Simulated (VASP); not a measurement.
# MoS2 (P6_3/mmc) in VASP: further runs

MoS2 is run at these levels: PBE+D3(BJ); tasks: single point.

All numbers are computed with VASP 6.6.1; they aren't measurements. Logs are shortened: lines on timing, memory, paths and dates and some standing lists are left out, and cuts for length are marked.

**The experiment to reproduce.**

“Multiwavelength excitation Raman Scattering Analysis of bulk and 2 dimensional MoS2: Vibrational properties of atomically thin MoS2 layers”, 2015, arxiv:1506.03228 reports, for a bulk crystal of MoS2 at 300 K: band gap 1.3 eV (indirect).

How close the calculation comes is told below.

## Step 1: The cell of the first run

Symmetry: P6_3/mmc, No. 194, hexagonal system. The conventional cell has a = 3.169 Å, b = 3.169 Å, c = 12.324 Å, α = 90.00°, β = 90.00°, γ = 120.00°. Within 3.2 Å of Mo (site symmetry -6m2) lie 6 S at 2.41 Å and 6 Mo at 3.17 Å. S (site symmetry 3m) has 3 Mo at 2.41 Å and 7 S at 3.13 to 3.17 Å within 3.2 Å.

## Step 2: Single point, PBE+D3(BJ)

The input, INCAR:

```
SYSTEM = MoS2
PREC = Accurate
ENCUT = 500
EDIFF = 1E-6
ISMEAR = 0
SIGMA = 0.1
LREAL = .FALSE.
LASPH = .TRUE.
NELM = 120
ALGO = Normal
ISIF = 2
LWAVE = .FALSE.
LCHARG = .FALSE.
GGA = PE
IVDW = 12
NBANDS = 35
GGA_COMPAT = .FALSE.
```

The input, KPOINTS:

```
Automatic mesh
0
G
  6 6 2
  0 0 0
```

The input, POSCAR:

```
MoS2
1.0
    3.1690000000      0.0000000000      0.0000000000
   -1.5845000000      2.7444345050      0.0000000000
    0.0000000000      0.0000000000     12.3240000000
Mo S
2 4
Direct
    0.3333333330      0.6666666670      0.2500000000
    0.6666666670      0.3333333330      0.7500000000
    0.3333333330      0.6666666670      0.6230000000
    0.6666666670      0.3333333330      0.1230000000
    0.3333333330      0.6666666670      0.8770000000
    0.6666666670      0.3333333330      0.3770000000
```

Potentials or basis: VASP PAW PBE potentials, release 64 (Mo_sv, S).

Command:

```bash
$ cat potpaw_PBE.64/Mo_sv/POTCAR potpaw_PBE.64/S/POTCAR > POTCAR
$ mpirun -np 1 vasp_std > vasp.out
```

OUTCAR:

```text
SYSTEM = MoS2
   PREC = Accurate
   ENCUT = 500
   EDIFF = 1E-6
   ISMEAR = 0
   LREAL = .FALSE.
   LASPH = .TRUE.
   NELM = 120
   ISIF = 2
   GGA = PE
   IVDW = 12
 IVDW          = 12

 ion  position               nearest neighbor table
   1  0.333  0.667  0.250-   4 2.41   6 2.41   4 2.41   6 2.41   4 2.41   6 2.41
   2  0.667  0.333  0.750-   3 2.41   5 2.41   3 2.41   5 2.41   3 2.41   5 2.41
   3  0.333  0.667  0.623-   2 2.41   2 2.41   2 2.41
   4  0.667  0.333  0.123-   1 2.41   1 2.41   1 2.41
   5  0.333  0.667  0.877-   2 2.41   2 2.41   2 2.41
   6  0.667  0.333  0.377-   1 2.41   1 2.41   1 2.41

  LATTYP: Found a hexagonal cell.
 ALAT       =     3.1690000000
 C/A-ratio  =     3.8889239508

  Lattice vectors:

 A1 = (   3.1690000000,   0.0000000000,   0.0000000000)
 A2 = (  -1.5845000000,   2.7444345050,   0.0000000000)
 A3 = (   0.0000000000,   0.0000000000,  12.3240000000)

Analysis of symmetry for initial positions (statically):
=====================================================================
 Subroutine PRICEL returns:
 Original cell was already a primitive cell.

 Routine SETGRP: Setting up the symmetry group for a
 hexagonal supercell.

 Subroutine GETGRP returns: Found 24 space group operations
 (whereof 12 operations were pure point group operations)
 out of a pool of 24 trial point group operations.

The static configuration has the point symmetry D_3d.
 The point group associated with its full space group is D_6h.

Analysis of symmetry for dynamics (positions and initial velocities):
=====================================================================
 Subroutine PRICEL returns:
 Original cell was already a primitive cell.

 Routine SETGRP: Setting up the symmetry group for a
 hexagonal supercell.

 Subroutine GETGRP returns: Found 24 space group operations
 (whereof 12 operations were pure point group operations)
 out of a pool of 24 trial point group operations.

The dynamic configuration has the point symmetry D_3d.
 The point group associated with its full space group is D_6h.

 Subroutine INISYM returns: Found 24 space group operations
 (whereof 12 operations are pure point group operations),
 and found     1 'primitive' translations

----------------------------------------------------------------------------------------

                                     Primitive cell

  volume of cell :     107.1832

  direct lattice vectors                    reciprocal lattice vectors
     3.169000000  0.000000000  0.000000000     0.315556958  0.182186895  0.000000000
    -1.584500000  2.744434505  0.000000000     0.000000000  0.364373789  0.000000000
     0.000000000  0.000000000 12.324000000     0.000000000  0.000000000  0.081142486

  length of vectors
     3.169000000  3.169000000 12.324000000     0.364373789  0.364373789  0.081142486

  position of ions in fractional coordinates (direct lattice)
     0.333333333  0.666666667  0.250000000
     0.666666667  0.333333333  0.750000000
     0.333333333  0.666666667  0.623000000
     0.666666667  0.333333333  0.123000000
     0.333333333  0.666666667  0.877000000
     0.666666667  0.333333333  0.377000000

  ion indices of the primitive-cell ions
   primitive index   ion index
                 1           1
                 2           2
                 3           3
                 4           4
                 5           5
                 6           6

----------------------------------------------------------------------------------------

 KPOINTS: Automatic mesh

Automatic generation of k-mesh.
 Grid dimensions read from file:
 generate k-points for:    6    6    2

 Generating k-lattice:

  Cartesian coordinates                     Fractional coordinates (reciprocal lattice)
     0.052592826  0.030364482  0.000000000     0.166666667  0.000000000  0.000000000
     0.000000000  0.060728965  0.000000000     0.000000000  0.166666667  0.000000000
     0.000000000  0.000000000  0.040571243     0.000000000  0.000000000  0.500000000

  Length of vectors
     0.060728965  0.060728965  0.040571243

  Shift w.r.t. Gamma in fractional coordinates (k-lattice)
     0.000000000  0.000000000  0.000000000

 Subroutine IBZKPT returns following result:
 ===========================================

 Found     14 irreducible k-points:

 Following reciprocal coordinates:
            Coordinates               Weight
  0.000000  0.000000  0.000000      1.000000
  0.166667 -0.000000  0.000000      6.000000
  0.333333 -0.000000  0.000000      6.000000
  0.500000 -0.000000  0.000000      3.000000
  0.166667  0.166667  0.000000      6.000000
  0.333333  0.166667  0.000000     12.000000
  0.333333  0.333333  0.000000      2.000000
  0.000000  0.000000  0.500000      1.000000
  0.166667 -0.000000  0.500000      6.000000
  0.333333 -0.000000  0.500000      6.000000
  0.500000 -0.000000  0.500000      3.000000
  0.166667  0.166667  0.500000      6.000000
  0.333333  0.166667  0.500000     12.000000
  0.333333  0.333333  0.500000      2.000000
   k-points           NKPTS =     14   k-points in BZ     NKDIM =     14   number of bands    NBANDS=     35
   number of dos      NEDOS =    301   number of ions     NIONS =      6
   total plane-waves  NPLWV =  51840
   dimension x,y,z NGX =    24 NGY =   24 NGZ =   90
   dimension x,y,z NGXF=    48 NGYF=   48 NGZF=  180
   ions per type =               2   4
   NGX,Y,Z   is equivalent  to a cutoff of  12.59, 12.59, 12.14 a.u.
   NGXF,Y,Z  is equivalent  to a cutoff of  25.18, 25.18, 24.28 a.u.
 SYSTEM =  MoS2
   PREC   = accura    normal or accurate (medium, high low for compatibility)
   ISTART =      0    job   : 0-new  1-cont  2-samecut
   ICHARG =      2    charge: 1-file 2-atom 10-const
   ISPIN  =      1    spin polarized calculation?
   LNONCOLLINEAR =      F non collinear calculations
   LSORBIT =      F    spin-orbit coupling
   LASPH  =      T    aspherical Exc in radial PAW
   ENCUT  =  500.0 eV  36.75 Ry    6.06 a.u.   5.78  5.78 22.47*2*pi/ulx,y,z
   NELM   =    120;   NELMIN=  2; NELMDL= -5     # of ELM steps
   EDIFF  = 0.1E-05   stopping-criterion for ELM
   LREAL  =      F    real-space projection
   EDIFFG = 0.1E-04   stopping-criterion for IOM
   NSW    =      0    number of steps for IOM
   IBRION =     -1    ionic relax: 0-MD 1-quasi-New 2-CG
   NFREE  =      0    steps in history (QN), initial steepest desc. (CG)
   ISIF   =      2    stress and relaxation
   ISYM   =      2    0-nonsym 1-usesym 2-fastsym
   POTIM  = 0.5000    time-step for ionic-motion
   TEBEG  =    0.0;   TEEND  =   0.0 temperature during run
   PSTRESS=    0.0 pullay stress
   NELECT =      52.0000    total number of electrons
   NUPDOWN=      -1.0000    fix difference up-down
   EMIN   =  10.00;   EMAX   =-10.00  energy-range for DOS
   EFERMI =   0.00;   METHOD = LEGACY
   ISMEAR =     0;   SIGMA  =   0.10  broadening in eV -4-tet -1-fermi 0-gaus
   EFERMI_NEDOS =   21; number of points for ismear=-14 and -15
   IALGO  =     38    algorithm
   IMIX   =      4    mixing-type and parameters
     AMIX     =   0.40;   BMIX     =  1.00
     AMIX_MAG =   1.60;   BMIX_MAG =  1.00
  volume/ion in A,a.u.               =      17.86       120.55
  Fermi-wavevector in a.u.,A,eV,Ry     =   1.286373  2.430893 22.514325  1.654756
  Thomas-Fermi vector in A             =   2.418452
   LORBIT       =      0    0 simple, 1 ext, 2 COOP (PROOUT), +10 PAW based schemes
   GGA     = PE    functional components
   LHFCALC =     F    Hartree Fock is set to
   AEXX    =    0.0000 exact exchange contribution
   IVDW    =    12    specifies the selected vdW correction
   LEPSILON=     F    determine dielectric tensor
   LRPA    =     F    only Hartree local field effects (RPA)
 non-spin polarized calculation
 Gauss-broadening in eV      SIGMA  =   0.10
  energy-cutoff  :      500.00
  volume of cell :      107.18
 maximum number of plane-waves:      2744
 NGX is ok and might be reduce to    24

 number of electron      51.9999989 magnetization

 Free energy of the ion-electron system (eV)
  ---------------------------------------------------
  ext. energy  EPLUGINS =         0.00000000
  ---------------------------------------------------
  free energy    TOTEN  =       -43.61313413 eV

  energy without entropy =      -43.61313413  energy(sigma->0) =      -43.61313413

 E-fermi :   7.9020     XC(G=0): -10.8174

 val. band max:        7.4838911542   @ k =   0.0000   0.0000   0.0000
 cond. band min:       8.3839287825   @ k =   0.1667   0.1667   0.0000
 fundamental gap:      0.9000376283
 Fermi energy:         7.9019894768

 k-point     1 :       0.0000    0.0000    0.0000
  band No.  band energies     occupation
      1     -54.0190      2.00000
      2     -54.0189      2.00000
      3     -28.1703      2.00000
      4     -28.1702      2.00000
      5     -27.9478      2.00000
      6     -27.9478      2.00000
[... 27 lines left out ...]
     34       9.9302      0.00000
     35      13.0549      0.00000

 k-point     2 :       0.1667   -0.0000    0.0000
  band No.  band energies     occupation
      1     -54.0091      2.00000
      2     -54.0091      2.00000
      3     -28.1508      2.00000
      4     -28.1507      2.00000
      5     -28.0467      2.00000
      6     -28.0467      2.00000
[... 27 lines left out ...]
     34      10.2695      0.00000
     35      14.5469      0.00000

 k-point     3 :       0.3333   -0.0000    0.0000
  band No.  band energies     occupation
      1     -53.9892      2.00000
      2     -53.9892      2.00000
      3     -28.2400      2.00000
      4     -28.2400      2.00000
      5     -28.1116      2.00000
      6     -28.1116      2.00000
[... 27 lines left out ...]
     34      11.0936      0.00000
     35      14.1535      0.00000

 k-point     4 :       0.5000   -0.0000    0.0000
  band No.  band energies     occupation
      1     -53.9793      2.00000
      2     -53.9793      2.00000
      3     -28.3346      2.00000
      4     -28.3345      2.00000
      5     -28.0920      2.00000
      6     -28.0919      2.00000
[... 27 lines left out ...]
     34      11.3562      0.00000
     35      12.8167      0.00000

 k-point     5 :       0.1667    0.1667    0.0000
  band No.  band energies     occupation
      1     -53.9942      2.00000
      2     -53.9942      2.00000
      3     -28.1740      2.00000
      4     -28.1740      2.00000
      5     -28.1215      2.00000
      6     -28.1214      2.00000
[... 258 lines left out ...]
 k-point    12 :       0.1667    0.1667    0.5000
  band No.  band energies     occupation
      1     -53.9942      2.00000
      2     -53.9942      2.00000
      3     -28.1740      2.00000
      4     -28.1740      2.00000
      5     -28.1214      2.00000
      6     -28.1214      2.00000
[... 27 lines left out ...]
     34      11.0759      0.00000
     35      15.3811      0.00000

 k-point    13 :       0.3333    0.1667    0.5000
  band No.  band energies     occupation
      1     -53.9793      2.00000
      2     -53.9793      2.00000
      3     -28.2863      2.00000
      4     -28.2863      2.00000
      5     -28.0920      2.00000
      6     -28.0920      2.00000
[... 27 lines left out ...]
     34      11.3041      0.00000
     35      14.0543      0.00000

 k-point    14 :       0.3333    0.3333    0.5000
  band No.  band energies     occupation
      1     -53.9743      2.00000
      2     -53.9743      2.00000
      3     -28.2391      2.00000
      4     -28.2391      2.00000
      5     -28.1952      2.00000
      6     -28.1952      2.00000
[... 27 lines left out ...]
     34      11.6754      0.00000
     35      14.1711      0.00000

------------------------ aborting loop because EDIFF is reached ----------------------------------------

 Edisp (eV)   -2.54058

 E8    (eV) :    -1.0246

  FORCE on cell =-STRESS in cart. coord.  units (eV):
  Direction    XX          YY          ZZ          XY          YZ          ZX
  --------------------------------------------------------------------------------------
  -------------------------------------------------------------------------------------
  Total      -1.45944    -1.45944    -1.19089     0.00000    -0.00000     0.00000
  in kB     -21.81582   -21.81582   -17.80146     0.00000    -0.00000     0.00000
  external pressure =      -20.48 kB  Pullay stress =        0.00 kB

 VOLUME and BASIS-vectors are now :
 -----------------------------------------------------------------------------
  energy-cutoff  :      500.00
  volume of cell :      107.18
      direct lattice vectors                 reciprocal lattice vectors
     3.169000000  0.000000000  0.000000000     0.315556958  0.182186895  0.000000000
    -1.584500000  2.744434505  0.000000000     0.000000000  0.364373789  0.000000000
     0.000000000  0.000000000 12.324000000     0.000000000  0.000000000  0.081142486

 POSITION                                       TOTAL-FORCE (eV/Angst)
 -----------------------------------------------------------------------------------
     -0.00000      1.82962      3.08100        -0.000000      0.000000      0.000000
      1.58450      0.91481      9.24300         0.000000     -0.000000      0.000000
     -0.00000      1.82962      7.67785         0.000000      0.000000      0.070603
      1.58450      0.91481      1.51585        -0.000000     -0.000000      0.070603
     -0.00000      1.82962     10.80815         0.000000      0.000000     -0.070603
      1.58450      0.91481      4.64615        -0.000000     -0.000000     -0.070603
 -----------------------------------------------------------------------------------
    total drift:                               -0.000001      0.000001     -0.000000

  FREE ENERGIE OF THE ION-ELECTRON SYSTEM (eV)
  ---------------------------------------------------
  free  energy   TOTEN  =       -46.1537161449 eV

  energy  without entropy=      -46.1537161449  energy(sigma->0) =      -46.15371614
```

It took 58 s on 1 thread of Intel Xeon 8481C, shared host; peak memory 0.24 GiB.

Results:

| Quantity | Value |
| --- | --- |
| Free energy | -46.1537 eV |
| Pressure | -2.0 GPa |
| Largest force | 0.071 eV/Å |
| Band gap on the k mesh | 0.90 eV (least direct gap 1.66 eV) |
| Dispersion energy per atom | -0.423 eV |

Forces in eV/Å, atoms in the order of the input:
```
Mo   0.000  0.000  0.000
Mo   0.000  0.000  0.000
S    0.000  0.000  0.071
S    0.000  0.000  0.071
S    0.000  0.000 -0.071
S    0.000  0.000 -0.071
```

Stress tensor (GPa, compression positive):
```
-2.18  0.00  0.00
 0.00 -2.18  0.00
 0.00  0.00 -1.78
```

Levels at points of the mesh, in eV from the valence-band top:
```
           k point  band 24  band 25  band 26  band 27  band 28  band 29
(0.00, 0.00, 0.00)    -1.18    -1.14     0.00     2.11     2.11     2.14
(0.50, 0.00, 0.00)    -1.52    -1.39    -1.27     1.62     1.66     2.01
(0.00, 0.00, 0.50)    -2.14    -0.26    -0.26     2.12     2.12     2.12
(0.50, 0.00, 0.50)    -1.62    -1.32    -1.32     1.64     1.64     2.15
```

## Step 3: Single point, PBE+D3(BJ)

This run uses another cell than the first one, of 17.31 Å³/atom.

The input, INCAR:

```
PREC = Accurate
ENCUT = 500
EDIFF = 1E-6
ISMEAR = 0
SIGMA = 0.02
LREAL = F
LASPH = T
NELM = 120
ALGO = Normal
ISIF = 2
LWAVE = F
LCHARG = F
GGA = PE
IVDW = 12
NBANDS = 35
GGA_COMPAT = F
```

The input, KPOINTS:

```
regular mesh
0
Gamma
  12 12 4
```

The input, POSCAR:

```
MoS2
1.0
    3.1492939636      0.0000000000      0.0000000000
   -1.5746469818      2.7273685765      0.0000000000
    0.0000000000      0.0000000000     12.0891100968
Mo S
2 4
Direct
    0.3333333333      0.6666666667      0.2500000000
    0.6666666667      0.3333333333      0.7500000000
    0.3333333333      0.6666666667      0.6204763285
    0.6666666667      0.3333333333      0.1204763285
    0.3333333333      0.6666666667      0.8795236715
    0.6666666667      0.3333333333      0.3795236715
```

Potentials or basis: VASP PAW PBE potentials, release 64 (Mo_sv, S).

Command:

```bash
$ cat potpaw_PBE.64/Mo_sv/POTCAR potpaw_PBE.64/S/POTCAR > POTCAR
$ mpirun -np 1 vasp_std > vasp.out
```

It took 3.3 min on 1 thread of Intel Xeon 8481C, shared host; peak memory 0.32 GiB.

The run converged. Its results:

```
Free energy                : -46.1700 eV
Pressure                   : -0.1 GPa
Largest force              : 0.013 eV/Å
Band gap on the k mesh     : 0.80 eV (least direct gap 1.70 eV)
Dispersion energy per atom : -0.438 eV
```

Forces on the atoms (eV/Å):
```
Mo   0.000  0.000  0.000
Mo   0.000  0.000  0.000
S    0.000  0.000  0.013
S    0.000  0.000  0.013
S    0.000  0.000 -0.013
S    0.000  0.000 -0.013
```

Levels at points of the mesh, in eV from the valence-band top:
| k point | band 22 | band 23 | band 24 | band 25 | band 26 | band 27 | band 28 | band 29 | band 30 | band 31 |
| --- | --- | --- | --- | --- | --- | --- | --- | --- | --- | --- |
| (0.00, 0.00, 0.00) | -2.15 | -2.15 | -1.27 | -1.11 | 0.00 | 2.09 | 2.09 | 2.13 | 2.13 | 2.23 |
| (0.50, 0.00, 0.00) | -2.55 | -1.78 | -1.52 | -1.49 | -1.33 | 1.62 | 1.68 | 1.99 | 2.31 | 2.83 |
| (0.00, 0.00, 0.50) | -2.18 | -2.18 | -2.18 | -0.26 | -0.26 | 2.10 | 2.10 | 2.10 | 2.10 | 2.36 |
| (0.50, 0.00, 0.50) | -2.74 | -1.65 | -1.65 | -1.40 | -1.40 | 1.65 | 1.65 | 2.17 | 2.17 | 3.22 |

## Step 4: How close it comes

Step 3. Against the measured gap of MoS2, 1.3 eV (indirect; 300 K; “Multiwavelength excitation Raman Scattering Analysis of bulk and 2 dimensional MoS2: Vibrational properties of atomically thin MoS2 layers”, 2015, arxiv:1506.03228), the calculated 0.80 eV is off by -0.50 eV. Spin-orbit coupling on Mo is left out. The value is that of PBE+D3(BJ) on a finite k mesh, which can miss the band edges, without temperature or zero-point motion. Semilocal functionals fall short of measured gaps as a rule.
